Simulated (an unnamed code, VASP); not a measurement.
# MnS in VASP and in the unnamed code

INCAR

```
SYSTEM = MnS
PREC = Accurate
ENCUT = 600
EDIFF = 1E-7
ISMEAR = 0
SIGMA = 0.1
LREAL = .False.
LASPH = .True.
NELM = 150
ALGO = Normal
ISIF = 3
LWAVE = .False.
LCHARG = .False.
ISPIN = 2
MAGMOM = 4 0
LORBIT = 11
LMAXMIX = 4
GGA = PE
IBRION = 2
NSW = 90
EDIFFG = -0.04
```

File KPOINTS:

```
Automatic mesh
0
Gamma
  6 6 6
  0 0 0
```

File POSCAR:

```
MnS
1.0
    2.0317330600      1.1730216300      3.0638719800
   -2.0317330600      1.1730216300      3.0638719800
    0.0000000000     -2.3460432600      3.0638719800
Mn S
1 1
Direct
    0.9659775700      0.9659775700      0.9659775700
    0.7840224300      0.7840224300      0.7840224300
```

Input for the unnamed code:

```yaml
crystal:
  lattice:
    - [2.03173306, 1.17302163, 3.06387198]
    - [-2.03173306, 1.17302163, 3.06387198]
    - [0.0, -2.34604326, 3.06387198]
  atoms:
    - { symbol: Mn, position: [0.96597757, 0.96597757, 0.96597757], spin: 4.0 }
    - { symbol: S, position: [0.78402243, 0.78402243, 0.78402243] }
basis:
  ecutwfc: 420
kpoints:
  mp_grid: { grid: [6, 6, 6] }
hamiltonian:
  xc: pbe
scf:
  occupations: { method: gaussian, width: 0.1 }
  lower_state_search: "off"
output:
  forces: true
  stress: true
  eigenvalues: true
  populations: true
magnetization:
  spin_polarized: true
relax:
  adjacent_minimum: "off"
  f_tol: 0.04
  max_steps: 70
  cell: { stress_tol: 0.4 }
```

Alike in both runs: task relaxation of cell and atoms; functional PBE; k mesh 6 × 6 × 6; occupations gaussian, width 0.1 eV; collinear spin.

|  | VASP | unnamed code |
| --- | --- | --- |
| version | VASP 6.6.1 | unnamed code |
| potentials or method | VASP PAW PBE potentials, release 64 (Mn_pv, S) | scalar-relativistic, plane waves, PAW |
| plane-wave cutoff (eV) | 600 | 420 |
| valence electrons in the cell | 19 | 21 |

VASP gave:

```
gap on the k mesh at the Fermi level, each at its own relaxed structure (eV)  : none
net moment per atom (μB)                                                      : 2.48
size of the moment on the site where the two differ most (μB)                 : 4.37
relaxed volume (Å³/atom)                                                      : 22.53
relaxed length of the cell vector where the two differ most in proportion (Å) : 3.976
```

Q: Which values does the unnamed code return?

A: gap on the k mesh at the Fermi level, each at its own relaxed structure (eV): none; net moment per atom (μB): 2.48; size of the moment on the site where the two differ most (μB): 4.21; relaxed volume (Å³/atom): 22.49; relaxed length of the cell vector where the two differ most in proportion (Å): 3.991.

Site moments also hang on the region over which each program counts them. A gap of «none» marks a metal or a gap that the smearing closes. VASP's potentials hold 19 valence electrons a cell and the unnamed code's 21, so a difference there can come from the potentials and not from the codes.

Time and hardware:

|  | VASP | unnamed code |
| --- | --- | --- |
| wall time | not given | 93 s |
| run on | 1 core | 1 thread |
| processor | AMD EPYC 9R45 (Zen 5) | Intel Xeon at 2.5 GHz (Skylake/Cascade Lake) |
| launch command | `mpirun -np 1 vasp_std > vasp.out` | `dft run input.yaml --threads 1 --pin off --max-ram 2560MiB --backend cpu --events-out ev --progress --plain --runs-dir out` |

Each run was timed once on a host shared with other jobs, which can slow it. The unnamed code's time covers its whole relaxation, of 8 steps. The unnamed code was a development build. These times show the scale of the cost.
